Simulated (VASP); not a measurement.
NaI: single point with PBEsol

The system is NaI.

```
Na I
1.0
     0.00000    6.45926    6.45926
     6.45926    0.00000    6.45926
     6.45926    6.45926    0.00000
Na I
8 8
Cartesian
  0.0101 -0.0204 -0.2478
  3.0869 3.2545 -0.4103
  2.6654 -0.0400 3.3207
  6.4807 3.1009 2.8809
  0.0157 3.3914 3.0127
  3.0805 6.6882 2.9834
  3.3718 3.3548 6.5416
  6.1665 7.0899 6.6405
  3.2418 3.4998 3.0778
  6.3906 6.5093 3.1312
  6.3725 3.3355 6.3716
  9.5597 6.1789 6.4994
  3.3203 6.4710 6.6141
  6.7004 9.6593 6.4306
  6.5663 6.5000 9.9405
  9.7259 9.6154 9.7252
```

| Quantity | Value |
| --- | --- |
| Program | VASP 6.6.1 |
| Task | single point |
| Functional | PBEsol |
| Potentials or basis | VASP PAW PBE potentials, release 64 (Na_pv, I) |
| Cutoff | 520 eV |
| k mesh | 2 × 2 × 2 |
| Occupations | fermi-dirac, width 0.112 eV |
| Spin | no spin polarisation |

- Pressure: 1.0 GPa
- Largest force: 1.494 eV/Å
- Band gap on the k mesh: 3.21 eV

Forces in eV/Å, atoms in the order of the input:
```
Na  -0.083  0.119  0.968
Na  -0.069 -0.206  0.844
Na   0.836  0.151  0.048
Na  -0.209  0.249  0.532
Na   0.157 -0.134  0.010
Na   0.255 -0.418  0.217
Na  -0.034 -0.097 -0.252
Na   0.144 -1.487 -0.039
I    0.009 -0.320  0.130
I   -0.725  0.050 -0.052
I    0.108 -0.087 -0.082
I    0.060  0.512 -0.347
I   -0.351  0.102 -0.032
I    0.127  1.226 -0.414
I   -0.264  0.037 -0.928
I    0.038  0.303 -0.604
```

Stress tensor (GPa, compression positive):
```
 0.75  0.26 -0.02
 0.26  1.04 -0.01
-0.02 -0.01  1.09
```

Levels at points of the mesh, in eV from the valence-band top:
```
           k point  band 53  band 54  band 55  band 56  band 57  band 58  band 59  band 60
(0.00, 0.00, 0.00)    -0.34    -0.21    -0.09     0.00     3.21     4.17     4.27     4.28
(0.50, 0.00, 0.00)    -0.50    -0.43    -0.15    -0.03     4.29     4.64     4.82     4.95
(0.00, 0.50, 0.00)    -0.50    -0.32    -0.20    -0.17     4.46     4.54     4.98     5.04
(0.00, 0.00, 0.50)    -0.52    -0.40    -0.21    -0.13     4.38     4.61     4.94     5.06
(0.50, 0.50, 0.50)    -0.40    -0.33    -0.25    -0.11     4.44     4.47     5.00     5.03
(0.50, 0.50, 0.00)    -0.48    -0.37    -0.34    -0.21     4.85     4.88     5.39     5.49
(0.00, 0.50, 0.50)    -0.53    -0.35    -0.26    -0.15     4.83     4.90     5.34     5.49
(0.50, 0.00, 0.50)    -0.58    -0.41    -0.38    -0.18     4.85     4.93     5.44     5.49
```

Wall time 5.7 min on 1 thread of AMD EPYC 9R45 96-Core Processor (Zen 5), with other jobs on the host, peak memory 0.73 GiB.

Caveat: the k points lie up to 0.42 Å⁻¹ apart; the atoms stand as in a frame of molecular dynamics; the PAW data sets were made with another functional, which shifts forces and pressure a little; spin-orbit coupling is left out, which moves the levels of the heavy elements. A hybrid or GW would open this gap; PBEsol tends to underestimate it.
